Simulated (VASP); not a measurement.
# H in VASP: notebook

Runs on H. Level: PBE. Tasks: single point.

All numbers are computed with VASP 6.6.1; they aren't measurements. Logs are shortened: lines on timing, memory, paths and dates and some standing lists are left out, and cuts for length are marked.

**1. The cell of the first run**

It takes space group R-3m (No. 166, trigonal). Conventional cell: a = 2.162 Å, b = 2.162 Å, c = 5.060 Å, α = 90.00°, β = 90.00°, γ = 120.00°. Within 1.7 Å of H (site symmetry 3m) lie 4 H at 1.27 to 1.32 Å.

**2. Single point, PBE (equal xy, yz and zx shear strains of -3 %)**

INCAR

```
SYSTEM = H
PREC = Accurate ; ENCUT = 520
EDIFF = 1E-7 ; ISMEAR = -1
SIGMA = 0.05 ; LREAL = .False.
LASPH = .True. ; NELM = 60
ALGO = Normal ; ISIF = 2
LWAVE = .False. ; LCHARG = .False.
GGA = PE ; NBANDS = 8
```

KPOINTS

```
regular mesh
0
Gamma
  14 14 14
  0 0 0
```

POSCAR

```
H
1.0
   -0.0451783202      1.4833548457      1.4833548457
    1.4833548457     -0.0451783202      1.4833548457
    1.4833548457      1.4833548457     -0.0451783202
H
2
Direct
    0.0000000000      0.0000000000      0.0000000000
    0.2500000000      0.2500000000      0.2500000000
```

Potentials or basis: VASP PAW PBE potentials, release 64 (H).

The run is started by

```console
$ cat potpaw_PBE.64/H/POTCAR > POTCAR
$ mpirun -np 1 vasp_std > vasp.out
```

OUTCAR:

```text
SYSTEM = H
   PREC = Accurate
   ENCUT = 520
   EDIFF = 1E-7
   ISMEAR = -1
   LREAL = .False.
   LASPH = .True.
   NELM = 60
   ISIF = 2
   GGA = PE

 ion  position               nearest neighbor table
   1  0.000  0.000  0.000-
   2  0.250  0.250  0.250-

  LATTYP: Found a trigonal (rhomboedric) cell.
 ALAT       =     2.0982669699
 COS(alpha) =     0.4693254694

  Lattice vectors:

 A1 = (  -0.0451783202,   1.4833548457,   1.4833548457)
 A2 = (   1.4833548457,  -0.0451783202,   1.4833548457)
 A3 = (   1.4833548457,   1.4833548457,  -0.0451783202)

Analysis of symmetry for initial positions (statically):
=====================================================================
 Subroutine PRICEL returns:
 Original cell was already a primitive cell.

 Routine SETGRP: Setting up the symmetry group for a
 trigonal (rhombohedral) supercell.

 Subroutine GETGRP returns: Found 12 space group operations
 (whereof  6 operations were pure point group operations)
 out of a pool of 12 trial point group operations.

The static configuration has the point symmetry C_3v.
 The point group associated with its full space group is D_3d.

Analysis of symmetry for dynamics (positions and initial velocities):
=====================================================================
 Subroutine PRICEL returns:
 Original cell was already a primitive cell.

 Routine SETGRP: Setting up the symmetry group for a
 trigonal (rhombohedral) supercell.

 Subroutine GETGRP returns: Found 12 space group operations
 (whereof  6 operations were pure point group operations)
 out of a pool of 12 trial point group operations.

The dynamic configuration has the point symmetry C_3v.
 The point group associated with its full space group is D_3d.

 Subroutine INISYM returns: Found 12 space group operations
 (whereof  6 operations are pure point group operations),
 and found     1 'primitive' translations

----------------------------------------------------------------------------------------

                                     Primitive cell

  volume of cell :       6.8259

  direct lattice vectors                    reciprocal lattice vectors
    -0.045178320  1.483354846  1.483354846    -0.322052574  0.332169409  0.332169409
     1.483354846 -0.045178320  1.483354846     0.332169409 -0.322052574  0.332169409
     1.483354846  1.483354846 -0.045178320     0.332169409  0.332169409 -0.322052574

  length of vectors
     2.098266970  2.098266970  2.098266970     0.569553240  0.569553240  0.569553240

  position of ions in fractional coordinates (direct lattice)
     0.000000000  0.000000000  0.000000000
     0.250000000  0.250000000  0.250000000

  ion indices of the primitive-cell ions
   primitive index   ion index
                 1           1
                 2           2

----------------------------------------------------------------------------------------

 KPOINTS: regular mesh

Automatic generation of k-mesh.
 Grid dimensions read from file:
 generate k-points for:   14   14   14

 Generating k-lattice:

  Cartesian coordinates                     Fractional coordinates (reciprocal lattice)
    -0.023003755  0.023726386  0.023726386     0.071428571  0.000000000  0.000000000
     0.023726386 -0.023003755  0.023726386     0.000000000  0.071428571  0.000000000
     0.023726386  0.023726386 -0.023003755     0.000000000  0.000000000  0.071428571

  Length of vectors
     0.040682374  0.040682374  0.040682374

  Shift w.r.t. Gamma in fractional coordinates (k-lattice)
     0.000000000  0.000000000  0.000000000

 Subroutine IBZKPT returns following result:
 ===========================================

 Found    288 irreducible k-points:

 Following reciprocal coordinates:
            Coordinates               Weight
  0.000000  0.000000  0.000000      1.000000
  0.071429  0.000000  0.000000      6.000000
  0.142857  0.000000 -0.000000      6.000000
  0.214286  0.000000 -0.000000      6.000000
  0.285714 -0.000000 -0.000000      6.000000
  0.357143  0.000000  0.000000      6.000000
[... 16 lines left out ...]
  0.214286  0.142857 -0.000000     12.000000
  0.285714  0.142857 -0.000000     12.000000
 [... further k-points ...]
   k-points           NKPTS =    288   k-points in BZ     NKDIM =    288   number of bands    NBANDS=      8
   number of dos      NEDOS =    301   number of ions     NIONS =      2
   total plane-waves  NPLWV =   4096
   dimension x,y,z NGX =    16 NGY =   16 NGZ =   16
   dimension x,y,z NGXF=    32 NGYF=   32 NGZF=   32
   ions per type =               2
   NGX,Y,Z   is equivalent  to a cutoff of  12.68, 12.68, 12.68 a.u.
   NGXF,Y,Z  is equivalent  to a cutoff of  25.35, 25.35, 25.35 a.u.
 SYSTEM =  H
   PREC   = accura    normal or accurate (medium, high low for compatibility)
   ISTART =      0    job   : 0-new  1-cont  2-samecut
   ICHARG =      2    charge: 1-file 2-atom 10-const
   ISPIN  =      1    spin polarized calculation?
   LNONCOLLINEAR =      F non collinear calculations
   LSORBIT =      F    spin-orbit coupling
   LASPH  =      T    aspherical Exc in radial PAW
   ENCUT  =  520.0 eV  38.22 Ry    6.18 a.u.   3.90  3.90  3.90*2*pi/ulx,y,z
   NELM   =     60;   NELMIN=  2; NELMDL= -5     # of ELM steps
   EDIFF  = 0.1E-06   stopping-criterion for ELM
   LREAL  =      F    real-space projection
   EDIFFG = 0.1E-05   stopping-criterion for IOM
   NSW    =      0    number of steps for IOM
   IBRION =     -1    ionic relax: 0-MD 1-quasi-New 2-CG
   NFREE  =      0    steps in history (QN), initial steepest desc. (CG)
   ISIF   =      2    stress and relaxation
   ISYM   =      2    0-nonsym 1-usesym 2-fastsym
   POTIM  = 0.5000    time-step for ionic-motion
   TEBEG  =    0.0;   TEEND  =   0.0 temperature during run
   PSTRESS=    0.0 pullay stress
   NELECT =       2.0000    total number of electrons
   NUPDOWN=      -1.0000    fix difference up-down
   EMIN   =  10.00;   EMAX   =-10.00  energy-range for DOS
   EFERMI =   0.00;   METHOD = LEGACY
   ISMEAR =    -1;   SIGMA  =   0.05  broadening in eV -4-tet -1-fermi 0-gaus
   EFERMI_NEDOS =   21; number of points for ismear=-14 and -15
   IALGO  =     38    algorithm
   IMIX   =      4    mixing-type and parameters
     AMIX     =   0.40;   BMIX     =  1.00
     AMIX_MAG =   1.60;   BMIX_MAG =  1.00
  volume/ion in A,a.u.               =       3.41        23.03
  Fermi-wavevector in a.u.,A,eV,Ry     =   1.087338  2.054772 16.086234  1.182305
  Thomas-Fermi vector in A             =   2.223496
   LORBIT       =      0    0 simple, 1 ext, 2 COOP (PROOUT), +10 PAW based schemes
   GGA     = PE    functional components
   LHFCALC =     F    Hartree Fock is set to
   AEXX    =    0.0000 exact exchange contribution
   IVDW    =     0    specifies the selected vdW correction
   LEPSILON=     F    determine dielectric tensor
   LRPA    =     F    only Hartree local field effects (RPA)
 non-spin polarized calculation
  energy-cutoff  :      520.00
  volume of cell :        6.83
 maximum number of plane-waves:       192
   NGX =  7   NGY =  7   NGZ =  7

 number of electron       2.0000000 magnetization

 Free energy of the ion-electron system (eV)
  ---------------------------------------------------
  ext. energy  EPLUGINS =         0.00000000
  ---------------------------------------------------
  free energy    TOTEN  =        -5.21549069 eV

  energy without entropy =       -5.21495567  energy(sigma->0) =       -5.21522318

 E-fermi :   2.0057     XC(G=0): -10.2236

 val. band max:        1.9803294370   @ k =  -0.4286   0.5000   0.0714
 cond. band min:       2.0968082164   @ k =  -0.2857   0.5000   0.2143
 fundamental gap:      0.1164787794
 Fermi energy:         2.0056505981

 k-point     1 :       0.0000    0.0000    0.0000
  band No.  band energies     occupation
      1     -13.2686      2.00000
      2      23.3952      0.00000
      3      32.2692      0.00000
      4      38.4348      0.00000
      5      38.4348      0.00000
      6      39.0888      0.00000
      7      39.0888      0.00000
      8      41.3465      0.00000

 k-point     2 :       0.0714    0.0000    0.0000
  band No.  band energies     occupation
      1     -13.0355      2.00000
      2      22.5007      0.00000
      3      30.2925      0.00000
      4      36.7860      0.00000
      5      36.8379      0.00000
      6      39.3085      0.00000
      7      41.1512      0.00000
      8      43.9166      0.00000

 k-point     3 :       0.1429    0.0000   -0.0000
  band No.  band energies     occupation
      1     -12.3396      2.00000
      2      19.7637      0.00000
      3      27.2071      0.00000
      4      35.3029      0.00000
      5      37.0400      0.00000
      6      38.4863      0.00000
      7      43.6526      0.00000
      8      46.0670      0.00000

 k-point     4 :       0.2143    0.0000   -0.0000
  band No.  band energies     occupation
      1     -11.1911      2.00000
      2      15.6993      0.00000
      3      25.2285      0.00000
      4      34.2729      0.00000
      5      36.0261      0.00000
      6      39.5320      0.00000
      7      44.1301      0.00000
      8      45.1502      0.00000

 k-point     5 :       0.2857   -0.0000   -0.0000
  band No.  band energies     occupation
      1      -9.6152      2.00000
      2      11.3392      0.00000
      3      24.0189      0.00000
      4      33.6895      0.00000
      5      35.1814      0.00000
      6      39.5784      0.00000
      7      41.9203      0.00000
      8      42.8869      0.00000
[... 177 lines left out ...]
 k-point    22 :       0.1429    0.1429    0.0000
  band No.  band energies     occupation
      1     -11.9999      2.00000
      2      19.9242      0.00000
      3      27.5049      0.00000
      4      30.7661      0.00000
      5      32.8217      0.00000
      6      40.4866      0.00000
      7      43.4048      0.00000
      8      46.9500      0.00000

 k-point    23 :       0.2143    0.1429   -0.0000
  band No.  band energies     occupation
      1     -11.1391      2.00000
      2      17.7109      0.00000
      3      24.7873      0.00000
      4      30.8802      0.00000
      5      31.7921      0.00000
      6      37.4852      0.00000
      7      43.8139      0.00000
      8      48.6140      0.00000

 k-point    24 :       0.2857    0.1429   -0.0000
  band No.  band energies     occupation
      1      -9.8340      2.00000
      2      14.1952      0.00000
      3      22.3906      0.00000
      4      30.1079      0.00000
      5      32.2585      0.00000
      6      36.9344      0.00000
      7      43.0255      0.00000
      8      49.3576      0.00000

 [... further k-points ...]
[... 5 lines left out ...]
  --------------------------------------------------------------------------------------
  -------------------------------------------------------------------------------------
  Total       -0.0057757     -0.0057757     -0.0057757      0.0459415      0.0459415      0.0459415
  in kB       -1.3556799     -1.3556799     -1.3556799     10.7833851     10.7833851     10.7833851
  external PRESSURE =      -1.3556799 kB  Pullay stress =       0.0000000 kB

 VOLUME and BASIS-vectors are now :
 -----------------------------------------------------------------------------
  energy-cutoff  :      520.00
  volume of cell :        6.83
      direct lattice vectors                 reciprocal lattice vectors
    -0.045178320  1.483354846  1.483354846    -0.322052574  0.332169409  0.332169409
     1.483354846 -0.045178320  1.483354846     0.332169409 -0.322052574  0.332169409
     1.483354846  1.483354846 -0.045178320     0.332169409  0.332169409 -0.322052574

 POSITION                                       TOTAL-FORCE (eV/Angst)
 -----------------------------------------------------------------------------------
      0.00000      0.00000      0.00000         0.195355      0.195355      0.195355
      0.73038      0.73038      0.73038        -0.195355     -0.195355     -0.195355
 -----------------------------------------------------------------------------------
    total drift:                                0.000000      0.000000      0.000000

  FREE ENERGIE OF THE ION-ELECTRON SYSTEM (eV)
  ---------------------------------------------------
  free  energy   TOTEN  =        -5.2154906865 eV

  energy  without entropy=       -5.2149556680  energy(sigma->0) =       -5.21522318
```

Wall time 6.8 s (1 thread of Intel Xeon Platinum 8375C at 2.90GHz (Ice Lake), shared host); peak memory 0.11 GiB.

Results:

```yaml
Free_energy: -5.2155 eV
Pressure: -0.1 GPa
Largest_force: 0.338 eV/Å
Band_gap_on_the_k_mesh: zero (band 1 reaches 2.10 eV, above the bottom of band 2 at 1.77 eV)
```

Forces in eV/Å, atoms in the order of the input:
```
H    0.195  0.195  0.195
H   -0.195 -0.195 -0.195
```

Caveat: the cell differs from its parent crystal (equal xy, yz and zx shear strains of -3 %).

**3. Single point, PBE**

INCAR

```
SYSTEM = H
PREC = Accurate ; ENCUT = 500
EDIFF = 1E-6 ; ISMEAR = -1
SIGMA = 0.05 ; LREAL = .FALSE.
LASPH = .TRUE. ; NELM = 120
ALGO = Normal ; ISIF = 2
LWAVE = .FALSE. ; LCHARG = .TRUE.
GGA = PE ; LELF = .TRUE.
LVHAR = .TRUE. ; NBANDS = 8
GGA_COMPAT = .FALSE.
```

KPOINTS

```
Automatic mesh
0
G
  14 14 14
  0 0 0
```

POSCAR

```
H
1.0
    0.0000000000      1.5059440058      1.5059440058
    1.5059440058      0.0000000000      1.5059440058
    1.5059440058      1.5059440058      0.0000000000
H
2
Direct
    0.0000000000      0.0000000000      0.0000000000
    0.2500000000      0.2500000000      0.2500000000
```

Potentials or basis: VASP PAW PBE potentials, release 64 (H).

The run is started by

```console
$ cat potpaw_PBE.64/H/POTCAR > POTCAR
$ mpirun -np 1 vasp_std > vasp.out
```

OUTCAR:

```text
SYSTEM = H
   PREC = Accurate
   ENCUT = 500
   EDIFF = 1E-6
   ISMEAR = -1
   LREAL = .FALSE.
   LASPH = .TRUE.
   NELM = 120
   ISIF = 2
   GGA = PE

 ion  position               nearest neighbor table
   1  0.000  0.000  0.000-
   2  0.250  0.250  0.250-

  LATTYP: Found a face centered cubic cell.
 ALAT       =     3.0118880116

  Lattice vectors:

 A1 = (   0.0000000000,   1.5059440058,   1.5059440058)
[... 448 lines left out ...]

 [... further k-points ...]

------------------------ aborting loop because EDIFF is reached ----------------------------------------

  FORCE on cell =-STRESS in cart. coord.  units (eV):
  Direction    XX          YY          ZZ          XY          YZ          ZX
  --------------------------------------------------------------------------------------
  -------------------------------------------------------------------------------------
  Total       -0.0260590     -0.0260590     -0.0260590      0.0000000      0.0000000     -0.0000000
  in kB       -6.1123944     -6.1123944     -6.1123944      0.0000000      0.0000000     -0.0000000
  external PRESSURE =      -6.1123944 kB  Pullay stress =       0.0000000 kB

 VOLUME and BASIS-vectors are now :
 -----------------------------------------------------------------------------
  energy-cutoff  :      500.00
  volume of cell :        6.83
      direct lattice vectors                 reciprocal lattice vectors
     0.000000000  1.505944006  1.505944006    -0.332017657  0.332017657  0.332017657
     1.505944006  0.000000000  1.505944006     0.332017657 -0.332017657  0.332017657
     1.505944006  1.505944006  0.000000000     0.332017657  0.332017657 -0.332017657

 POSITION                                       TOTAL-FORCE (eV/Angst)
 -----------------------------------------------------------------------------------
      0.00000      0.00000      0.00000         0.000000      0.000000      0.000000
      0.75297      0.75297      0.75297        -0.000000     -0.000000     -0.000000
 -----------------------------------------------------------------------------------
    total drift:                                0.000000      0.000000      0.000000

  FREE ENERGIE OF THE ION-ELECTRON SYSTEM (eV)
  ---------------------------------------------------
  free  energy   TOTEN  =        -5.2169045692 eV

  energy  without entropy=       -5.2162091213  energy(sigma->0) =       -5.21655685
```

Wall time 3.5 s (1 thread of Intel Xeon Platinum 8488C (Sapphire Rapids), shared host); peak memory 0.11 GiB.

Results:

```
Free energy            : -5.2169 eV
Pressure               : -0.6 GPa
Band gap on the k mesh : zero (band 1 reaches 2.50 eV, above the bottom of band 2 at 1.57 eV)
```
